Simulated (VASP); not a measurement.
B2N: relaxation of cell and atoms with PBE

B2N:

```
CELL_PARAMETERS angstrom
3.42869 0.00000 0.00000
0.00000 3.42869 0.00000
0.00000 0.00000 2.10824
ATOMIC_POSITIONS crystal
B 0.50000 0.00000 0.50000
B 0.00000 0.50000 0.50000
N 0.00000 0.00000 0.00000
```

The cell was generated, and may not be a known phase.

```json
{
  "Program": "VASP 6.6.1",
  "Task": "relaxation of cell and atoms",
  "Functional": "PBE",
  "Potentials or basis": "VASP PAW PBE potentials, release 64 (B, N)",
  "Cutoff": "600 eV",
  "k mesh": "6 × 6 × 9",
  "Occupations": "gaussian, width 0.2 eV",
  "Spin": "no spin polarisation",
  "Dipole correction": "no",
  "Further INCAR settings": "ALGO = Normal; EDIFF = 1e-07; IBRION = 2; EDIFFG = -0.08; NSW = 36; ISIF = 3"
}
```

| Quantity | Value |
| --- | --- |
| Relaxed volume | 6.52 Å³/atom |
| Relaxed cell | a = 2.684 Å, b = 2.684 Å, c = 2.715 Å, α = 90.00°, β = 90.00°, γ = 90.00° |
| Space group after relaxing (to 0.1 Å) | P4/mmm (No. 123) |
| Energy gained by relaxing | 1083.7 meV/atom |
| Ionic steps | 21 |
| Pressure after relaxing | 0.9 GPa |
| Band gap on the k mesh | zero (an odd number of electrons rules out a gap without spin polarisation) |

Stress tensor (GPa, compression positive):
```
0.60 0.00 0.00
0.00 0.60 0.00
0.00 0.00 1.48
```

Step by step:
```tsv
step	energy change (eV)	largest force (eV/Å)	pressure (GPa)	volume (Å³)
1	0.0000	0.0000	-13.00	24.78
2	-0.4053	0.0000	-2.67	22.43
3	-1.6401	0.0000	63.02	15.95
4	-0.9268	0.0000	158.66	13.48
5	-1.6462	0.0000	69.03	15.69
6	-1.6824	0.0000	71.70	15.57
7	-1.7546	0.0000	81.61	15.22
8	-1.7168	0.0000	108.01	14.51
9	-1.7710	0.0000	91.18	14.94
10	-1.8402	0.0000	88.14	15.02
11	-2.0354	0.0000	79.50	15.26
12	-2.3722	0.0000	63.47	15.75
13	-2.8420	0.0000	36.82	16.76
14	-3.2100	0.0000	6.09	18.86
15	-3.2383	0.0000	-0.04	19.50
16	-3.2416	0.0000	-3.86	19.90
17	-3.2418	0.0000	-2.87	19.80
18	-3.2448	0.0000	-2.12	19.74
19	-3.2502	0.0000	0.19	19.59
20	-3.2507	0.0000	1.23	19.52
21	-3.2510	0.0000	0.90	19.55
```

Final structure:
```yaml
crystal:
  lattice:
    - [2.68376, 0.00000, 0.00000]
    - [0.00000, 2.68376, 0.00000]
    - [0.00000, 0.00000, 2.71473]
  atoms:
    - { symbol: B, position: [0.50000, 0.00000, 0.50000] }
    - { symbol: B, position: [0.00000, 0.50000, 0.50000] }
    - { symbol: N, position: [0.00000, 0.00000, 0.00000] }
```

Levels at points of the mesh, in eV from the Fermi level:
```csv
k point,band 1,band 2,band 3,band 4,band 5,band 6,band 7,band 8,band 9
"(0.00, 0.00, 0.00)",-21.33,-7.38,-6.57,-6.57,-5.16,3.69,3.92,3.92,5.88
"(0.50, 0.00, 0.00)",-19.42,-13.52,-5.52,-4.82,-1.55,-0.39,2.34,2.34,5.75
"(0.50, 0.50, 0.00)",-17.95,-10.38,-10.38,-8.31,-3.70,-0.30,3.65,3.65,5.13
```

Wall time 3.4 min on 1 thread of Intel Xeon 8481C, on a shared host, peak memory 0.14 GiB.

Caveat: the volume moved by over 15 % at a fixed basis, so the end points are rough; an odd number of electrons without spin polarisation forces a metal; a magnetic or distorted state may lie lower.
